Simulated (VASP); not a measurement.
# InGaP2 (P-4m2) in VASP: further runs

InGaP2 is run at these levels: PBE, r2SCAN; tasks: relaxation of cell and atoms, single point.

All numbers are computed with VASP 6.6.1; they aren't measurements. Logs are shortened: lines on timing, memory, paths and dates and some standing lists are left out, and cuts for length are marked.

## (1) The cell of the first run

Symmetry: P-4m2, No. 115, tetragonal system. The conventional cell has a = 3.845 Å, b = 3.845 Å, c = 5.437 Å, α = 90.00°, β = 90.00°, γ = 90.00°. Within 3.1 Å of Ga (site symmetry -4m2) lie 4 P at 2.35 Å. Within 3.1 Å of P (site symmetry 2mm) lie 2 Ga at 2.35 Å and 2 In at 2.35 Å. In (site symmetry -4m2) has 4 P at 2.35 Å within 3.1 Å.

## (2) Relaxation of cell and atoms, PBE

The input, INCAR:

```
PREC = Accurate
ENCUT = 600
EDIFF = 1E-6
ISMEAR = -1
SIGMA = 0.02
LREAL = F
LASPH = T
NELM = 100
ALGO = Normal
ISIF = 3
LWAVE = F
LCHARG = F
GGA = PE
IBRION = 2
NSW = 80
EDIFFG = -0.005
```

The input, KPOINTS:

```
Automatic mesh
0
Gamma
  6 6 4
```

The input, POSCAR:

```
InGaP2
1.0
    3.8448007499      0.0000000000      0.0000000000
    0.0000000000      3.8448007499      0.0000000000
    0.0000000000      0.0000000000      5.4373693652
Ga P In
1 2 1
Direct
    0.0000000000      0.0000000000      0.0000000000
    0.0000000000      0.5000000000      0.2500000000
    0.5000000000      0.0000000000      0.7500000000
    0.5000000000      0.5000000000      0.5000000000
```

Potentials or basis: VASP PAW PBE potentials, release 64 (Ga_d, P, In_d).

On the command line:

```bash
> cat potpaw_PBE.64/Ga_d/POTCAR potpaw_PBE.64/P/POTCAR potpaw_PBE.64/In_d/POTCAR > POTCAR
> mpirun -np 1 vasp_std > vasp.out
```

OUTCAR:

```text
PREC = Accurate
   ENCUT = 600
   EDIFF = 1E-6
   ISMEAR = -1
   LREAL = F
   LASPH = T
   NELM = 100
   ISIF = 3
   GGA = PE
   IBRION = 2
   NSW = 80
   EDIFFG = -0.005

 ion  position               nearest neighbor table
   1  0.000  0.000  0.000-   2 2.35   3 2.35   2 2.35   3 2.35
   2  0.000  0.500  0.250-   1 2.35   4 2.35   1 2.35   4 2.35
   3  0.500  0.000  0.750-   1 2.35   4 2.35   4 2.35   1 2.35
   4  0.500  0.500  0.500-   2 2.35   3 2.35   3 2.35   2 2.35

  LATTYP: Found a simple tetragonal cell.
 ALAT       =     3.8448007499
 C/A-ratio  =     1.4142135624

  Lattice vectors:

 A1 = (   3.8448007499,   0.0000000000,   0.0000000000)
 A2 = (   0.0000000000,   3.8448007499,   0.0000000000)
 A3 = (   0.0000000000,   0.0000000000,   5.4373693652)

Analysis of symmetry for initial positions (statically):
=====================================================================
 Subroutine PRICEL returns:
 Original cell was already a primitive cell.

 Routine SETGRP: Setting up the symmetry group for a
 simple tetragonal supercell.

 Subroutine GETGRP returns: Found  8 space group operations
 (whereof  8 operations were pure point group operations)
 out of a pool of 16 trial point group operations.

The static configuration has the point symmetry D_2d.

Analysis of symmetry for dynamics (positions and initial velocities):
=====================================================================
 Subroutine PRICEL returns:
 Original cell was already a primitive cell.

 Routine SETGRP: Setting up the symmetry group for a
 simple tetragonal supercell.

 Subroutine GETGRP returns: Found  8 space group operations
 (whereof  8 operations were pure point group operations)
 out of a pool of 16 trial point group operations.

The dynamic configuration has the point symmetry D_2d.

 Subroutine INISYM returns: Found  8 space group operations
 (whereof  8 operations are pure point group operations),
 and found     1 'primitive' translations

----------------------------------------------------------------------------------------

                                     Primitive cell

  volume of cell :      80.3779

  direct lattice vectors                    reciprocal lattice vectors
     3.844800750  0.000000000  0.000000000     0.260091501  0.000000000  0.000000000
     0.000000000  3.844800750  0.000000000     0.000000000  0.260091501  0.000000000
     0.000000000  0.000000000  5.437369365     0.000000000  0.000000000  0.183912464

  length of vectors
     3.844800750  3.844800750  5.437369365     0.260091501  0.260091501  0.183912464

  position of ions in fractional coordinates (direct lattice)
     0.000000000  0.000000000  0.000000000
     0.000000000  0.500000000  0.250000000
     0.500000000  0.000000000  0.750000000
     0.500000000  0.500000000  0.500000000

  ion indices of the primitive-cell ions
   primitive index   ion index
                 1           1
                 2           2
                 3           3
                 4           4

----------------------------------------------------------------------------------------

 KPOINTS: Automatic mesh

Automatic generation of k-mesh.
 Grid dimensions read from file:
 generate k-points for:    6    6    4

 Generating k-lattice:

  Cartesian coordinates                     Fractional coordinates (reciprocal lattice)
     0.043348584  0.000000000  0.000000000     0.166666667  0.000000000  0.000000000
     0.000000000  0.043348584  0.000000000     0.000000000  0.166666667  0.000000000
     0.000000000  0.000000000  0.045978116     0.000000000  0.000000000  0.250000000

  Length of vectors
     0.043348584  0.043348584  0.045978116

  Shift w.r.t. Gamma in fractional coordinates (k-lattice)
     0.000000000  0.000000000  0.000000000

 Subroutine IBZKPT returns following result:
 ===========================================

 Found     30 irreducible k-points:

 Following reciprocal coordinates:
            Coordinates               Weight
  0.000000  0.000000  0.000000      1.000000
  0.166667  0.000000  0.000000      4.000000
  0.333333  0.000000  0.000000      4.000000
  0.500000  0.000000  0.000000      2.000000
  0.166667  0.166667  0.000000      4.000000
  0.333333  0.166667  0.000000      8.000000
[... 16 lines left out ...]
  0.333333  0.000000  0.500000      4.000000
  0.500000  0.000000  0.500000      2.000000
 [... further k-points ...]
   k-points           NKPTS =     30   k-points in BZ     NKDIM =     30   number of bands    NBANDS=     22
   number of dos      NEDOS =    301   number of ions     NIONS =      4
   total plane-waves  NPLWV =  49152
   dimension x,y,z NGX =    32 NGY =   32 NGZ =   48
   dimension x,y,z NGXF=    64 NGYF=   64 NGZF=   96
   ions per type =               1   2   1
   NGX,Y,Z   is equivalent  to a cutoff of  13.84, 13.84, 14.68 a.u.
   NGXF,Y,Z  is equivalent  to a cutoff of  27.67, 27.67, 29.35 a.u.
 SYSTEM =  unknown system
   PREC   = accura    normal or accurate (medium, high low for compatibility)
   ISTART =      0    job   : 0-new  1-cont  2-samecut
   ICHARG =      2    charge: 1-file 2-atom 10-const
   ISPIN  =      1    spin polarized calculation?
   LNONCOLLINEAR =      F non collinear calculations
   LSORBIT =      F    spin-orbit coupling
   LASPH  =      T    aspherical Exc in radial PAW
   ENCUT  =  600.0 eV  44.10 Ry    6.64 a.u.   7.68  7.68 10.86*2*pi/ulx,y,z
   NELM   =    100;   NELMIN=  2; NELMDL= -5     # of ELM steps
   EDIFF  = 0.1E-05   stopping-criterion for ELM
   LREAL  =      F    real-space projection
   EDIFFG = -.5E-02   stopping-criterion for IOM
   NSW    =     80    number of steps for IOM
   IBRION =      2    ionic relax: 0-MD 1-quasi-New 2-CG
   NFREE  =      1    steps in history (QN), initial steepest desc. (CG)
   ISIF   =      3    stress and relaxation
   ISYM   =      2    0-nonsym 1-usesym 2-fastsym
   POTIM  = 0.5000    time-step for ionic-motion
   TEBEG  =    0.0;   TEEND  =   0.0 temperature during run
   PSTRESS=    0.0 pullay stress
   NELECT =      36.0000    total number of electrons
   NUPDOWN=      -1.0000    fix difference up-down
   EMIN   =  10.00;   EMAX   =-10.00  energy-range for DOS
   EFERMI =   0.00;   METHOD = LEGACY
   ISMEAR =    -1;   SIGMA  =   0.02  broadening in eV -4-tet -1-fermi 0-gaus
   EFERMI_NEDOS =   21; number of points for ismear=-14 and -15
   IALGO  =     38    algorithm
   IMIX   =      4    mixing-type and parameters
     AMIX     =   0.40;   BMIX     =  1.00
     AMIX_MAG =   1.60;   BMIX_MAG =  1.00
  volume/ion in A,a.u.               =      20.09       135.60
  Fermi-wavevector in a.u.,A,eV,Ry     =   1.252555  2.366986 21.346101  1.568894
  Thomas-Fermi vector in A             =   2.386450
   LORBIT       =      0    0 simple, 1 ext, 2 COOP (PROOUT), +10 PAW based schemes
   GGA     = PE    functional components
   LHFCALC =     F    Hartree Fock is set to
   AEXX    =    0.0000 exact exchange contribution
   IVDW    =     0    specifies the selected vdW correction
   LEPSILON=     F    determine dielectric tensor
   LRPA    =     F    only Hartree local field effects (RPA)
 conjugate gradient relaxation of ions
 non-spin polarized calculation
  energy-cutoff  :      600.00
  volume of cell :       80.38
 maximum number of plane-waves:      2701
 NGX is ok and might be reduce to    32
   NGX = 15   NGY = 15   NGZ = 21

--------------------------------------- Ionic step        1  -------------------------------------------

 number of electron      36.0000015 magnetization

 Free energy of the ion-electron system (eV)
  ---------------------------------------------------
  ext. energy  EPLUGINS =         0.00000000
  ---------------------------------------------------
  free energy    TOTEN  =       -16.58084729 eV

  energy without entropy =      -16.58084729  energy(sigma->0) =      -16.58084729

 E-fermi :   6.8214     XC(G=0): -10.0954

 val. band max:        6.3848176267   @ k =   0.0000   0.0000   0.0000
 cond. band min:       7.7913130625   @ k =   0.5000   0.0000   0.5000
 fundamental gap:      1.4064954357
 Fermi energy:         6.8214185864

 k-point     1 :       0.0000    0.0000    0.0000
  band No.  band energies     occupation
      1      -8.6002      2.00000
      2      -8.3776      2.00000
      3      -8.3776      2.00000
      4      -8.3708      2.00000
      5      -8.3112      2.00000
      6      -8.2700      2.00000
[... 1307 lines left out ...]
  FREE ENERGIE OF THE ION-ELECTRON SYSTEM (eV)
  ---------------------------------------------------
  free  energy   TOTEN  =       -17.3915940708 eV

  energy  without entropy=      -17.3915940704  energy(sigma->0) =      -17.39159407

[... ionic steps 4 to 11 ...]

--------------------------------------- Ionic step       12  -------------------------------------------

 number of electron      36.0000012 magnetization

------------------------ aborting loop because EDIFF is reached ----------------------------------------

  FORCE on cell =-STRESS in cart. coord.  units (eV):
  Direction    XX          YY          ZZ          XY          YZ          ZX
  --------------------------------------------------------------------------------------
  -------------------------------------------------------------------------------------
  Total        0.0119781      0.0119781      0.0200522      0.0000000      0.0000000      0.0000000
  in kB        0.2037800      0.2037800      0.3411439      0.0000000      0.0000000      0.0000000
  external PRESSURE =       0.2495680 kB  Pullay stress =       0.0000000 kB
[... 61 lines left out ...]
  energy  without entropy=      -17.4231037227  energy(sigma->0) =      -17.42310372

--------------------------------------- Ionic step       14  -------------------------------------------

 number of electron      36.0000012 magnetization

 Free energy of the ion-electron system (eV)
  ---------------------------------------------------
  ext. energy  EPLUGINS =         0.00000000
  ---------------------------------------------------
  free energy    TOTEN  =       -17.42310329 eV

  energy without entropy =      -17.42310329  energy(sigma->0) =      -17.42310329

 E-fermi :   5.0115     XC(G=0):  -9.3774

 val. band max:        4.6317899611   @ k =   0.0000   0.0000   0.0000
 cond. band min:       5.3879807122   @ k =   0.0000   0.0000   0.0000
 fundamental gap:      0.7561907512
 Fermi energy:         5.0114905571

 k-point     1 :       0.0000    0.0000    0.0000
  band No.  band energies     occupation
      1     -10.0138      2.00000
      2      -9.9471      2.00000
      3      -9.9471      2.00000
      4      -9.9107      2.00000
      5      -9.8674      2.00000
      6      -9.6138      2.00000
[... 622 lines left out ...]
  FREE ENERGIE OF THE ION-ELECTRON SYSTEM (eV)
  ---------------------------------------------------
  free  energy   TOTEN  =       -17.4231032896 eV

  energy  without entropy=      -17.4231032895  energy(sigma->0) =      -17.42310329

 reached required accuracy - stopping structural energy minimisation
```

It took 10 min on 1 thread of AMD EPYC 7R43 (Zen 3), shared host; peak memory 0.21 GiB.

Results:

| Quantity | Value |
| --- | --- |
| Free energy | -17.4231 eV |
| Relaxed volume | 23.54 Å³/atom |
| Relaxed cell | a = 4.043 Å, b = 4.043 Å, c = 5.760 Å, α = 90.00°, β = 90.00°, γ = 90.00° |
| Space group after relaxing (to 0.05 Å) | P-4m2 (No. 115) |
| Energy gained by relaxing | 210.6 meV/atom |
| Ionic steps | 14 |
| Pressure after relaxing | 0.0 GPa |
| Largest force after relaxing | 0.005 eV/Å |
| Band gap on the k mesh | 0.76 eV, direct |

Forces on the atoms (eV/Å):
```
Ga   0.000  0.000  0.000
P    0.000  0.000  0.005
P    0.000  0.000 -0.005
In   0.000  0.000  0.000
```

The path:
```
step  energy change (eV)  largest force (eV/Å)  pressure (GPa)  volume (Å³)
   1              0.0000                2.2189           16.71        80.38
   2             -0.5438                0.0437           -6.33       107.30
   3             -0.8107                0.5468           -0.83        95.72
   4             -0.8108                0.5693           -0.58        95.40
   5             -0.8351                0.2821           -0.14        94.48
   6             -0.8415                0.0129            0.35        93.65
   7             -0.8416                0.0316            0.35        93.71
   8             -0.8421                0.0195           -0.17        94.38
   9             -0.8422                0.0044            0.00        94.18
  10             -0.8422                0.0058           -0.03        94.20
  11             -0.8422                0.0054            0.02        94.19
  12             -0.8423                0.0051            0.02        94.17
  13             -0.8423                0.0051            0.00        94.17
  14             -0.8423                0.0050            0.01        94.17
```

Final structure:
```
Ga P In
1.0
     4.04349    0.00000    0.00000
     0.00000    4.04349    0.00000
     0.00000    0.00000    5.75964
Ga P In
1 2 1
Cartesian
  0.0000 0.0000 0.0000
  0.0000 2.0217 1.3198
  2.0217 0.0000 4.4398
  2.0217 2.0217 2.8798
```

Levels at points of the mesh, in eV from the valence-band top:
| k point | band 14 | band 15 | band 16 | band 17 | band 18 | band 19 | band 20 | band 21 | band 22 |
| --- | --- | --- | --- | --- | --- | --- | --- | --- | --- |
| (0.00, 0.00, 0.00) | -2.46 | -2.46 | -0.17 | 0.00 | 0.00 | 0.76 | 1.80 | 2.07 | 3.98 |
| (0.50, 0.00, 0.00) | -4.74 | -3.13 | -2.86 | -1.42 | -0.79 | 2.40 | 3.51 | 4.87 | 5.19 |
| (0.50, 0.50, 0.00) | -5.62 | -2.58 | -2.41 | -2.41 | -2.22 | 1.72 | 1.72 | 1.83 | 2.20 |
| (0.00, 0.00, 0.50) | -3.55 | -1.85 | -1.85 | -1.15 | -1.15 | 2.11 | 2.22 | 3.26 | 3.59 |
| (0.50, 0.00, 0.50) | -5.84 | -1.38 | -1.06 | -1.02 | -0.69 | 1.12 | 1.62 | 4.36 | 4.71 |
| (0.50, 0.50, 0.50) | -5.35 | -3.18 | -3.08 | -3.02 | -3.02 | 4.32 | 4.41 | 4.43 | 4.43 |

Caveat: the volume moved by over 15 % at a fixed basis, so the end points are rough; spin-orbit coupling is left out, which moves the levels of the heavy elements. A k mesh can miss the band edges.

(Part 1 of 2 ends here.)
